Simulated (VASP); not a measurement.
# Zr3AlN4 (P4/mmm) in VASP: single point with PBE

Aim: the single point of Zr3AlN4 with PBE.

All numbers are computed with VASP 6.6.1; they aren't measurements. Logs are shortened: lines on timing, memory, paths and dates and some standing lists are left out, and cuts for length are marked.

### Step 1. The cell of the first run

The structure is tetragonal, space group P4/mmm (No. 123). Conventional cell: a = 3.200 Å, b = 3.200 Å, c = 8.942 Å, α = 90.00°, β = 90.00°, γ = 90.00°. Zr (site symmetry 4mm) has 6 N at 2.22 to 2.27 Å within 2.9 Å. Zr (site symmetry 4/mmm) has 6 N at 2.26 to 2.45 Å within 3.0 Å. Al (site symmetry 4/mmm) has 6 N at 2.02 to 2.26 Å within 2.7 Å. N (site symmetry 4mm) has 1 Al at 2.02 Å and 5 Zr at 2.27 to 2.45 Å within 2.7 Å. Within 2.9 Å of N (site symmetry 4/mmm) lie 2 Zr at 2.22 Å and 4 Al at 2.26 Å. N (site symmetry 4/mmm) has 6 Zr at 2.25 to 2.26 Å within 3.0 Å.

### Step 2. Single point, PBE

The input, INCAR:

```
  PREC = Accurate
  ENCUT = 600
  EDIFF = 1E-6
  ISMEAR = -1
  SIGMA = 0.05
  LREAL = F
  LASPH = T
  NELM = 120
  ALGO = Normal
  ISIF = 2
  LWAVE = F
  LCHARG = F
  GGA = PE
  NBANDS = 40
  GGA_COMPAT = F
```

The input, KPOINTS:

```
Automatic mesh
0
Gamma
  6 6 3
```

The input, POSCAR:

```
Zr3AlN4
1.0
    3.1996756850      0.0000000000      0.0000000000
    0.0000000000      3.1996756850      0.0000000000
    0.0000000000      0.0000000000      8.9424910667
Zr Al N
3 1 4
Direct
    0.5000000000      0.5000000000      0.7517525584
    0.0000000000      0.0000000000      0.5000000000
    0.5000000000      0.5000000000      0.2482474416
    0.0000000000      0.0000000000      0.0000000000
    0.0000000000      0.0000000000      0.2256849991
    0.5000000000      0.5000000000      0.0000000000
    0.0000000000      0.0000000000      0.7743150009
    0.5000000000      0.5000000000      0.5000000000
```

Potentials or basis: VASP PAW PBE potentials, release 64 (Zr_sv, Al, N).

Launch:

```bash
$ cat potpaw_PBE.64/Zr_sv/POTCAR potpaw_PBE.64/Al/POTCAR potpaw_PBE.64/N/POTCAR > POTCAR
$ mpirun -np 1 vasp_std > vasp.out
```

OUTCAR:

```text
PREC = Accurate
   ENCUT = 600
   EDIFF = 1E-6
   ISMEAR = -1
   LREAL = F
   LASPH = T
   NELM = 120
   ISIF = 2
   GGA = PE

 ion  position               nearest neighbor table
   1  0.500  0.500  0.752-   6 2.22   8 2.25   7 2.27   7 2.27   7 2.27   7 2.27   4 3.17   4 3.17
                             4 3.17   4 3.17   2 3.19   2 3.19   2 3.19   2 3.19
   2  0.000  0.000  0.500-   8 2.26   8 2.26   8 2.26   8 2.26   5 2.45   7 2.45   3 3.19   3 3.19
                             1 3.19   3 3.19   1 3.19   1 3.19   3 3.19   1 3.19
   3  0.500  0.500  0.248-   6 2.22   8 2.25   5 2.27   5 2.27   5 2.27   5 2.27   4 3.17   4 3.17
                             4 3.17   4 3.17   2 3.19   2 3.19   2 3.19   2 3.19
   4  0.000  0.000  0.000-   5 2.02   7 2.02   6 2.26   6 2.26   6 2.26   6 2.26   3 3.17   3 3.17
                             1 3.17   3 3.17   1 3.17   1 3.17   3 3.17   1 3.17
   5  0.000  0.000  0.226-   4 2.02   3 2.27   3 2.27   3 2.27   3 2.27   2 2.45
   6  0.500  0.500  0.000-   1 2.22   3 2.22   4 2.26   4 2.26   4 2.26   4 2.26
   7  0.000  0.000  0.774-   4 2.02   1 2.27   1 2.27   1 2.27   1 2.27   2 2.45
   8  0.500  0.500  0.500-   1 2.25   3 2.25   2 2.26   2 2.26   2 2.26   2 2.26

  LATTYP: Found a simple tetragonal cell.
 ALAT       =     3.1996756850
 C/A-ratio  =     2.7948117081

  Lattice vectors:

 A1 = (   3.1996756850,   0.0000000000,   0.0000000000)
 A2 = (   0.0000000000,   3.1996756850,   0.0000000000)
 A3 = (   0.0000000000,   0.0000000000,   8.9424910667)

Analysis of symmetry for initial positions (statically):
=====================================================================
 Subroutine PRICEL returns:
 Original cell was already a primitive cell.

 Routine SETGRP: Setting up the symmetry group for a
 simple tetragonal supercell.

 Subroutine GETGRP returns: Found 16 space group operations
 (whereof 16 operations were pure point group operations)
 out of a pool of 16 trial point group operations.

The static configuration has the point symmetry D_4h.

Analysis of symmetry for dynamics (positions and initial velocities):
=====================================================================
 Subroutine PRICEL returns:
 Original cell was already a primitive cell.

 Routine SETGRP: Setting up the symmetry group for a
 simple tetragonal supercell.

 Subroutine GETGRP returns: Found 16 space group operations
 (whereof 16 operations were pure point group operations)
 out of a pool of 16 trial point group operations.

The dynamic configuration has the point symmetry D_4h.

 Subroutine INISYM returns: Found 16 space group operations
 (whereof 16 operations are pure point group operations),
 and found     1 'primitive' translations

----------------------------------------------------------------------------------------

                                     Primitive cell

  volume of cell :      91.5525

  direct lattice vectors                    reciprocal lattice vectors
     3.199675685  0.000000000  0.000000000     0.312531675  0.000000000  0.000000000
     0.000000000  3.199675685  0.000000000     0.000000000  0.312531675  0.000000000
     0.000000000  0.000000000  8.942491067     0.000000000  0.000000000  0.111825664

  length of vectors
     3.199675685  3.199675685  8.942491067     0.312531675  0.312531675  0.111825664

  position of ions in fractional coordinates (direct lattice)
     0.500000000  0.500000000  0.751752558
     0.000000000  0.000000000  0.500000000
     0.500000000  0.500000000  0.248247442
     0.000000000  0.000000000  0.000000000
     0.000000000  0.000000000  0.225684999
     0.500000000  0.500000000  0.000000000
     0.000000000  0.000000000  0.774315001
     0.500000000  0.500000000  0.500000000

  ion indices of the primitive-cell ions
   primitive index   ion index
                 1           1
                 2           2
                 3           3
                 4           4
                 5           5
                 6           6
                 7           7
                 8           8

----------------------------------------------------------------------------------------

 KPOINTS: Automatic mesh

Automatic generation of k-mesh.
 Grid dimensions read from file:
 generate k-points for:    6    6    3

 Generating k-lattice:

  Cartesian coordinates                     Fractional coordinates (reciprocal lattice)
     0.052088612  0.000000000  0.000000000     0.166666667  0.000000000  0.000000000
     0.000000000  0.052088612  0.000000000     0.000000000  0.166666667  0.000000000
     0.000000000  0.000000000  0.037275221     0.000000000  0.000000000  0.333333333

  Length of vectors
     0.052088612  0.052088612  0.037275221

  Shift w.r.t. Gamma in fractional coordinates (k-lattice)
     0.000000000  0.000000000  0.000000000

 Subroutine IBZKPT returns following result:
 ===========================================

 Found     20 irreducible k-points:

 Following reciprocal coordinates:
            Coordinates               Weight
  0.000000  0.000000  0.000000      1.000000
  0.166667  0.000000  0.000000      4.000000
  0.333333  0.000000  0.000000      4.000000
  0.500000  0.000000  0.000000      2.000000
  0.166667  0.166667  0.000000      4.000000
  0.333333  0.166667  0.000000      8.000000
[... 12 lines left out ...]
  0.500000  0.333333  0.333333      8.000000
  0.500000  0.500000  0.333333      2.000000
   k-points           NKPTS =     20   k-points in BZ     NKDIM =     20   number of bands    NBANDS=     40
   number of dos      NEDOS =    301   number of ions     NIONS =      8
   total plane-waves  NPLWV =  56448
   dimension x,y,z NGX =    28 NGY =   28 NGZ =   72
   dimension x,y,z NGXF=    56 NGYF=   56 NGZF=  144
   ions per type =               3   1   4
   NGX,Y,Z   is equivalent  to a cutoff of  14.55, 14.55, 13.39 a.u.
   NGXF,Y,Z  is equivalent  to a cutoff of  29.10, 29.10, 26.77 a.u.
 SYSTEM =  unknown system
   PREC   = accura    normal or accurate (medium, high low for compatibility)
   ISTART =      0    job   : 0-new  1-cont  2-samecut
   ICHARG =      2    charge: 1-file 2-atom 10-const
   ISPIN  =      1    spin polarized calculation?
   LNONCOLLINEAR =      F non collinear calculations
   LSORBIT =      F    spin-orbit coupling
   LASPH  =      T    aspherical Exc in radial PAW
   ENCUT  =  600.0 eV  44.10 Ry    6.64 a.u.   6.39  6.39 17.86*2*pi/ulx,y,z
   NELM   =    120;   NELMIN=  2; NELMDL= -5     # of ELM steps
   EDIFF  = 0.1E-05   stopping-criterion for ELM
   LREAL  =      F    real-space projection
   EDIFFG = 0.1E-04   stopping-criterion for IOM
   NSW    =      0    number of steps for IOM
   IBRION =     -1    ionic relax: 0-MD 1-quasi-New 2-CG
   NFREE  =      0    steps in history (QN), initial steepest desc. (CG)
   ISIF   =      2    stress and relaxation
   ISYM   =      2    0-nonsym 1-usesym 2-fastsym
   POTIM  = 0.5000    time-step for ionic-motion
   TEBEG  =    0.0;   TEEND  =   0.0 temperature during run
   PSTRESS=    0.0 pullay stress
   NELECT =      59.0000    total number of electrons
   NUPDOWN=      -1.0000    fix difference up-down
   EMIN   =  10.00;   EMAX   =-10.00  energy-range for DOS
   EFERMI =   0.00;   METHOD = LEGACY
   ISMEAR =    -1;   SIGMA  =   0.05  broadening in eV -4-tet -1-fermi 0-gaus
   EFERMI_NEDOS =   21; number of points for ismear=-14 and -15
   IALGO  =     38    algorithm
   IMIX   =      4    mixing-type and parameters
     AMIX     =   0.40;   BMIX     =  1.00
     AMIX_MAG =   1.60;   BMIX_MAG =  1.00
  volume/ion in A,a.u.               =      11.44        77.23
  Fermi-wavevector in a.u.,A,eV,Ry     =   1.414063  2.672191 27.205849  1.999574
  Thomas-Fermi vector in A             =   2.535644
   LORBIT       =      0    0 simple, 1 ext, 2 COOP (PROOUT), +10 PAW based schemes
   GGA     = PE    functional components
   LHFCALC =     F    Hartree Fock is set to
   AEXX    =    0.0000 exact exchange contribution
   IVDW    =     0    specifies the selected vdW correction
   LEPSILON=     F    determine dielectric tensor
   LRPA    =     F    only Hartree local field effects (RPA)
 non-spin polarized calculation
  energy-cutoff  :      600.00
  volume of cell :       91.55
 maximum number of plane-waves:      3074
 NGX is ok and might be reduce to    28

 number of electron      59.0000002 magnetization

 Free energy of the ion-electron system (eV)
  ---------------------------------------------------
  ext. energy  EPLUGINS =         0.00000000
  ---------------------------------------------------
  free energy    TOTEN  =       -74.59333815 eV

  energy without entropy =      -74.57856915  energy(sigma->0) =      -74.58595365

 E-fermi :  11.6380     XC(G=0): -12.3021

 val. band max:       11.6205412104   @ k =   0.1667   0.0000   0.3333
 cond. band min:      11.6619010361   @ k =   0.0000   0.0000   0.0000
 fundamental gap:      0.0413598258
 Fermi energy:        11.6380259837

 k-point     1 :       0.0000    0.0000    0.0000
  band No.  band energies     occupation
      1     -37.9467      2.00000
      2     -37.8901      2.00000
      3     -37.7798      2.00000
      4     -16.4300      2.00000
      5     -16.1973      2.00000
      6     -15.8827      2.00000
[... 32 lines left out ...]
     39      14.7860      0.00000
     40      14.8120      0.00000

 k-point     2 :       0.1667    0.0000    0.0000
  band No.  band energies     occupation
      1     -37.9230      2.00000
      2     -37.8761      2.00000
      3     -37.7754      2.00000
      4     -16.4009      2.00000
      5     -16.3089      2.00000
      6     -16.0003      2.00000
[... 763 lines left out ...]
     39      16.0258      0.00000
     40      16.5960      0.00000

 k-point    20 :       0.5000    0.5000    0.3333
  band No.  band energies     occupation
      1     -37.7809      2.00000
      2     -37.7804      2.00000
      3     -37.7243      2.00000
      4     -16.4917      2.00000
      5     -16.4917      2.00000
      6     -16.2835      2.00000
[... 32 lines left out ...]
     39      16.3725      0.00000
     40      16.5915      0.00000

------------------------ aborting loop because EDIFF is reached ----------------------------------------

  FORCE on cell =-STRESS in cart. coord.  units (eV):
  Direction    XX          YY          ZZ          XY          YZ          ZX
  --------------------------------------------------------------------------------------
  -------------------------------------------------------------------------------------
  Total        0.0278192      0.0278192      0.0066436      0.0000000     -0.0000000      0.0000000
  in kB        0.4868391      0.4868391      0.1162633      0.0000000     -0.0000000      0.0000000
  external PRESSURE =       0.3633139 kB  Pullay stress =       0.0000000 kB

 VOLUME and BASIS-vectors are now :
 -----------------------------------------------------------------------------
  energy-cutoff  :      600.00
  volume of cell :       91.55
      direct lattice vectors                 reciprocal lattice vectors
     3.199675685  0.000000000  0.000000000     0.312531675  0.000000000  0.000000000
     0.000000000  3.199675685  0.000000000     0.000000000  0.312531675  0.000000000
     0.000000000  0.000000000  8.942491067     0.000000000  0.000000000  0.111825664

 POSITION                                       TOTAL-FORCE (eV/Angst)
 -----------------------------------------------------------------------------------
      1.59984      1.59984      6.72254         0.000000      0.000000      0.001896
      0.00000      0.00000      4.47125         0.000000     -0.000000      0.000000
      1.59984      1.59984      2.21995        -0.000000      0.000000     -0.001896
      0.00000      0.00000      0.00000         0.000000     -0.000000      0.000000
      0.00000      0.00000      2.01819         0.000000     -0.000000     -0.010705
      1.59984      1.59984      0.00000         0.000000     -0.000000      0.000000
      0.00000      0.00000      6.92430         0.000000     -0.000000      0.010705
      1.59984      1.59984      4.47125         0.000000     -0.000000      0.000000
 -----------------------------------------------------------------------------------
    total drift:                                0.000000      0.000000      0.000000

  FREE ENERGIE OF THE ION-ELECTRON SYSTEM (eV)
  ---------------------------------------------------
  free  energy   TOTEN  =       -74.5933381482 eV

  energy  without entropy=      -74.5785691535  energy(sigma->0) =      -74.58595365
```

It took 2.7 min on 1 thread of Intel Xeon 8481C, shared host; peak memory 0.26 GiB.

Results:

| Item | Value |
| --- | --- |
| Free energy | -74.5933 eV |
| Pressure | 0.0 GPa |
| Largest force | 0.011 eV/Å |
| Band gap on the k mesh | zero (an odd number of electrons rules out a gap without spin polarisation) |

Forces in eV/Å, atoms in the order of the input:
```
Zr   0.000  0.000  0.002
Zr   0.000  0.000  0.000
Zr   0.000  0.000 -0.002
Al   0.000  0.000  0.000
N    0.000  0.000 -0.011
N    0.000  0.000  0.000
N    0.000  0.000  0.011
N    0.000  0.000  0.000
```

Caveat: an odd number of electrons without spin polarisation forces a metal; a magnetic or distorted state may lie lower.

The gap in the log of VASP goes by the Fermi energy; the results here count the filled bands.